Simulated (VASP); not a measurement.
# GaP in VASP: single point with PBE

Aim: the single point of GaP with PBE.

Program: VASP 6.6.1. These are calculated values, not measurements. Logs are shortened: lines on timing, memory, paths and dates and some standing lists are left out, and cuts for length are marked.

## (1) The cell of the first run

The cell holds a slab with vacuum, 8 atoms: a = 3.894 Å, b = 5.507 Å, c = 24.469 Å, α = 90.00°, β = 90.00°, γ = 90.00°.

## (2) Single point, PBE

INCAR

```
SYSTEM = GaP
ALGO = Normal ; DIPOL = 0.5 0.5 0.378
EDIFF = 1E-6 ; ENCUT = 400
GGA = PE ; GGA_COMPAT = .FALSE.
IDIPOL = 3 ; ISIF = 2
ISMEAR = 0 ; LASPH = .TRUE.
LCHARG = .FALSE. ; LDIPOL = .TRUE.
LREAL = .FALSE. ; LWAVE = .FALSE.
NBANDS = 46 ; NELM = 120
NELMDL = -8 ; PREC = Accurate
SIGMA = 0.05
```

KPOINTS

```
k-points
0
G
  10 6 1
  0 0 0
```

POSCAR

```
GaP
1.0
    3.8937583034      0.0000000000      0.0000000000
    0.0000000000      5.5066057865      0.0000000000
    0.0000000000      0.0000000000     24.4689505214
Ga P
4 4
Direct
    0.0000000000     -0.0928295195      0.2748557539
    0.5000000000      0.3356969439      0.3316626868
    0.0000000000     -0.1639295338      0.4182540518
    0.5000000000      0.2939359317      0.4969362067
    0.5000000000      0.1121940596      0.2478431446
    0.0000000000      0.5844223587      0.3379623129
    0.5000000000      0.0885073741      0.4132204427
    0.0000000000      0.6246717486      0.5046845460
```

Potentials or basis: VASP PAW PBE potentials, release 64 (Ga_d, P).

The run is started by

```sh
> cat potpaw_PBE.64/Ga_d/POTCAR potpaw_PBE.64/P/POTCAR > POTCAR
> mpirun -np 1 vasp_std > vasp.out
```

OUTCAR:

```text
SYSTEM = GaP
   EDIFF = 1E-6
   ENCUT = 400
   GGA = PE
   ISIF = 2
   ISMEAR = 0
   LASPH = .TRUE.
   LREAL = .FALSE.
   NELM = 120
   NELMDL = -8
   PREC = Accurate

 ion  position               nearest neighbor table
   1  0.000  0.907  0.275-   5 2.35   5 2.35   6 2.35
   2  0.500  0.336  0.332-   6 2.39   6 2.39   5 2.39   7 2.42
   3  0.000  0.836  0.418-   7 2.40   7 2.40   6 2.40   8 2.41
   4  0.500  0.294  0.497-   7 2.34   8 2.67   8 2.67
   5  0.500  0.112  0.248-   1 2.35   1 2.35   2 2.39
   6  0.000  0.584  0.338-   1 2.35   2 2.39   2 2.39   3 2.40
   7  0.500  0.089  0.413-   4 2.34   3 2.40   3 2.40   2 2.42
   8  0.000  0.625  0.505-   3 2.41   4 2.67   4 2.67

  LATTYP: Found a simple orthorhombic cell.
 ALAT       =     3.8937583034
 B/A-ratio  =     1.4142135586
 C/A-ratio  =     6.2841472466

  Lattice vectors:

 A1 = (   3.8937583034,   0.0000000000,   0.0000000000)
 A2 = (   0.0000000000,   5.5066057865,   0.0000000000)
 A3 = (   0.0000000000,   0.0000000000,  24.4689505214)

Analysis of symmetry for initial positions (statically):
=====================================================================
 Subroutine PRICEL returns:
 Original cell was already a primitive cell.

 Routine SETGRP: Setting up the symmetry group for a
 simple orthorhombic supercell.

 Subroutine GETGRP returns: Found  2 space group operations
 (whereof  2 operations were pure point group operations)
 out of a pool of  8 trial point group operations.

The static configuration has the point symmetry C_1h.

Analysis of symmetry for dynamics (positions and initial velocities):
=====================================================================
 Subroutine PRICEL returns:
 Original cell was already a primitive cell.

 Routine SETGRP: Setting up the symmetry group for a
 simple orthorhombic supercell.

 Subroutine GETGRP returns: Found  2 space group operations
 (whereof  2 operations were pure point group operations)
 out of a pool of  8 trial point group operations.

The dynamic configuration has the point symmetry C_1h.

 Subroutine INISYM returns: Found  2 space group operations
 (whereof  2 operations are pure point group operations),
 and found     1 'primitive' translations

----------------------------------------------------------------------------------------

                                     Primitive cell

  volume of cell :     524.6484

  direct lattice vectors                    reciprocal lattice vectors
     3.893758303  0.000000000  0.000000000     0.256821282  0.000000000  0.000000000
     0.000000000  5.506605786  0.000000000     0.000000000  0.181600071  0.000000000
     0.000000000  0.000000000 24.468950521     0.000000000  0.000000000  0.040868120

  length of vectors
     3.893758303  5.506605786 24.468950521     0.256821282  0.181600071  0.040868120

  position of ions in fractional coordinates (direct lattice)
     0.000000000  0.907170480  0.274855754
     0.500000000  0.335696944  0.331662687
     0.000000000  0.836070466  0.418254052
     0.500000000  0.293935932  0.496936207
     0.500000000  0.112194060  0.247843145
     0.000000000  0.584422359  0.337962313
     0.500000000  0.088507374  0.413220443
     0.000000000  0.624671749  0.504684546

  ion indices of the primitive-cell ions
   primitive index   ion index
                 1           1
                 2           2
                 3           3
                 4           4
                 5           5
                 6           6
                 7           7
                 8           8

----------------------------------------------------------------------------------------

 KPOINTS: k-points

Automatic generation of k-mesh.
 Grid dimensions read from file:
 generate k-points for:   10    6    1

 Generating k-lattice:

  Cartesian coordinates                     Fractional coordinates (reciprocal lattice)
     0.025682128  0.000000000  0.000000000     0.100000000  0.000000000  0.000000000
     0.000000000  0.030266678  0.000000000     0.000000000  0.166666667  0.000000000
     0.000000000  0.000000000  0.040868120     0.000000000  0.000000000  1.000000000

  Length of vectors
     0.025682128  0.030266678  0.040868120

  Shift w.r.t. Gamma in fractional coordinates (k-lattice)
     0.000000000  0.000000000  0.000000000

 Subroutine IBZKPT returns following result:
 ===========================================

 Found     24 irreducible k-points:

 Following reciprocal coordinates:
            Coordinates               Weight
  0.000000  0.000000  0.000000      1.000000
  0.100000  0.000000  0.000000      2.000000
  0.200000  0.000000  0.000000      2.000000
  0.300000  0.000000  0.000000      2.000000
  0.400000  0.000000  0.000000      2.000000
  0.500000  0.000000  0.000000      1.000000
[... 16 lines left out ...]
  0.400000  0.500000  0.000000      2.000000
  0.500000  0.500000  0.000000      1.000000
   k-points           NKPTS =     24   k-points in BZ     NKDIM =     24   number of bands    NBANDS=     46
   number of dos      NEDOS =    301   number of ions     NIONS =      8
   total plane-waves  NPLWV = 161280
   dimension x,y,z NGX =    28 NGY =   36 NGZ =  160
   dimension x,y,z NGXF=    56 NGYF=   72 NGZF=  320
   ions per type =               4   4
   NGX,Y,Z   is equivalent  to a cutoff of  11.95, 10.87, 10.87 a.u.
   NGXF,Y,Z  is equivalent  to a cutoff of  23.91, 21.74, 21.74 a.u.
 SYSTEM =  GaP
   PREC   = accura    normal or accurate (medium, high low for compatibility)
   ISTART =      0    job   : 0-new  1-cont  2-samecut
   ICHARG =      2    charge: 1-file 2-atom 10-const
   ISPIN  =      1    spin polarized calculation?
   LNONCOLLINEAR =      F non collinear calculations
   LSORBIT =      F    spin-orbit coupling
   LASPH  =      T    aspherical Exc in radial PAW
   ENCUT  =  400.0 eV  29.40 Ry    5.42 a.u.   6.35  8.98 39.90*2*pi/ulx,y,z
   NELM   =    120;   NELMIN=  2; NELMDL= -8     # of ELM steps
   EDIFF  = 0.1E-05   stopping-criterion for ELM
   LREAL  =      F    real-space projection
   EDIFFG = 0.1E-04   stopping-criterion for IOM
   NSW    =      0    number of steps for IOM
   IBRION =     -1    ionic relax: 0-MD 1-quasi-New 2-CG
   NFREE  =      0    steps in history (QN), initial steepest desc. (CG)
   ISIF   =      2    stress and relaxation
   ISYM   =      2    0-nonsym 1-usesym 2-fastsym
   POTIM  = 0.5000    time-step for ionic-motion
   TEBEG  =    0.0;   TEEND  =   0.0 temperature during run
   PSTRESS=    0.0 pullay stress
   NELECT =      72.0000    total number of electrons
   NUPDOWN=      -1.0000    fix difference up-down
   EMIN   =  10.00;   EMAX   =-10.00  energy-range for DOS
   EFERMI =   0.00;   METHOD = LEGACY
   ISMEAR =     0;   SIGMA  =   0.05  broadening in eV -4-tet -1-fermi 0-gaus
   EFERMI_NEDOS =   21; number of points for ismear=-14 and -15
   IALGO  =     38    algorithm
   IMIX   =      4    mixing-type and parameters
     AMIX     =   0.40;   BMIX     =  1.00
     AMIX_MAG =   1.60;   BMIX_MAG =  1.00
  volume/ion in A,a.u.               =      65.58       442.56
  Fermi-wavevector in a.u.,A,eV,Ry     =   0.844429  1.595739  9.701764  0.713060
  Thomas-Fermi vector in A             =   1.959455
   LORBIT       =      0    0 simple, 1 ext, 2 COOP (PROOUT), +10 PAW based schemes
   GGA     = PE    functional components
   LHFCALC =     F    Hartree Fock is set to
   AEXX    =    0.0000 exact exchange contribution
   IVDW    =     0    specifies the selected vdW correction
   LEPSILON=     F    determine dielectric tensor
   LRPA    =     F    only Hartree local field effects (RPA)
 non-spin polarized calculation
 Gauss-broadening in eV      SIGMA  =   0.05
  energy-cutoff  :      400.00
  volume of cell :      524.65
 maximum number of plane-waves:      9578
 NGX is ok and might be reduce to    28
   NGX = 13   NGY = 17   NGZ = 79

 dipolmoment           0.000000      0.000000     -0.010892 electrons x Angstroem

 number of electron      71.9999984 magnetization

 dipolmoment           0.000000      0.000000      0.013864 electrons x Angstroem

 Free energy of the ion-electron system (eV)
  ---------------------------------------------------
  ext. energy  EPLUGINS =         0.00000000
  ---------------------------------------------------
  free energy    TOTEN  =       -33.23992472 eV

  energy without entropy =      -33.23695784  energy(sigma->0) =      -33.23844128

 E-fermi :  -1.6437     XC(G=0):  -3.7512

 val. band max:       -1.7134571242   @ k =   0.5000   0.5000   0.0000
 cond. band min:      -1.6381239668   @ k =   0.0000   0.0000   0.0000
 fundamental gap:      0.0753331574
 Fermi energy:        -1.6436620514

 k-point     1 :       0.0000    0.0000    0.0000
  band No.  band energies     occupation
      1     -16.9754      2.00000
      2     -16.8780      2.00000
      3     -16.8394      2.00000
      4     -16.8268      2.00000
      5     -16.7955      2.00000
      6     -16.7780      2.00000
[... 38 lines left out ...]
     45       2.3017      0.00000
     46       2.6925      0.00000

 k-point     2 :       0.1000    0.0000    0.0000
  band No.  band energies     occupation
      1     -16.9732      2.00000
      2     -16.8780      2.00000
      3     -16.8420      2.00000
      4     -16.8253      2.00000
      5     -16.7975      2.00000
      6     -16.7803      2.00000
[... 38 lines left out ...]
     45       2.4866      0.00000
     46       2.7430      0.00000

 k-point     3 :       0.2000    0.0000    0.0000
  band No.  band energies     occupation
      1     -16.9679      2.00000
      2     -16.8779      2.00000
      3     -16.8488      2.00000
      4     -16.8232      2.00000
      5     -16.8022      2.00000
      6     -16.7837      2.00000
[... 1018 lines left out ...]
     45       2.9548      0.00000
     46       3.1108      0.00000

 k-point    24 :       0.5000    0.5000    0.0000
  band No.  band energies     occupation
      1     -16.9485      2.00000
      2     -16.8739      2.00000
      3     -16.8680      2.00000
      4     -16.8280      2.00000
      5     -16.8049      2.00000
      6     -16.7931      2.00000
[... 38 lines left out ...]
     45       2.9005      0.00000
     46       3.1210      0.00000

------------------------ aborting loop because EDIFF is reached ----------------------------------------

 vacuum level on the upper side and lower side of the slab       (xc-potential included)        -0.069        -0.187

  FORCE on cell =-STRESS in cart. coord.  units (eV):
  Direction    XX          YY          ZZ          XY          YZ          ZX
  --------------------------------------------------------------------------------------
  -------------------------------------------------------------------------------------
  Total       -3.6150273     -4.8299380     -0.2602557      0.0000000      1.8005308      0.0000000
  in kB      -11.0396128    -14.7497215     -0.7947718      0.0000000      5.4984820      0.0000000
  external PRESSURE =      -8.8613687 kB  Pullay stress =       0.0000000 kB

 VOLUME and BASIS-vectors are now :
 -----------------------------------------------------------------------------
  energy-cutoff  :      400.00
  volume of cell :      524.65
      direct lattice vectors                 reciprocal lattice vectors
     3.893758303  0.000000000  0.000000000     0.256821282  0.000000000  0.000000000
     0.000000000  5.506605786  0.000000000     0.000000000  0.181600071  0.000000000
     0.000000000  0.000000000 24.468950521     0.000000000  0.000000000  0.040868120

 POSITION                                       TOTAL-FORCE (eV/Angst)
 -----------------------------------------------------------------------------------
      0.00000      4.99543      6.72543         0.000000     -0.196350     -0.005554
      1.94688      1.84855      8.11544         0.000000      0.317686     -0.116137
      0.00000      4.60391     10.23424         0.000000     -0.684614      0.198096
      1.94688      1.61859     12.15951         0.000000      2.598353     -0.476874
      1.94688      0.61781      6.06446         0.000000      0.013631      0.129348
      0.00000      3.21818      8.26958         0.000000      0.041841     -0.204668
      1.94688      0.48738     10.11107         0.000000     -0.599931      0.115781
      0.00000      3.43982     12.34910         0.000000     -1.490615      0.360007
 -----------------------------------------------------------------------------------
    total drift:                                0.000000     -0.004871     -0.000239

  FREE ENERGIE OF THE ION-ELECTRON SYSTEM (eV)
  ---------------------------------------------------
  free  energy   TOTEN  =       -33.2399247238 eV

  energy  without entropy=      -33.2369578442  energy(sigma->0) =      -33.23844128

 vacuum level on the upper side and lower side of the slab         3.015         2.895
```

It took 23 min on 1 thread of Oxide Virtual Turin-like, shared host; peak memory 0.55 GiB.

Results:

- Free energy: -33.2399 eV
- Largest force: 2.642 eV/Å
- Band gap on the k mesh: zero (bands 36 and 37 overlap by 0.08 eV)

Forces on the atoms (eV/Å):
```
Ga   0.000 -0.196 -0.006
Ga   0.000  0.318 -0.116
Ga   0.000 -0.685  0.198
Ga   0.000  2.598 -0.477
P    0.000  0.014  0.129
P    0.000  0.042 -0.205
P    0.000 -0.600  0.116
P    0.000 -1.491  0.360
```

The gap in the log of VASP goes by the Fermi energy; the results here count the filled bands.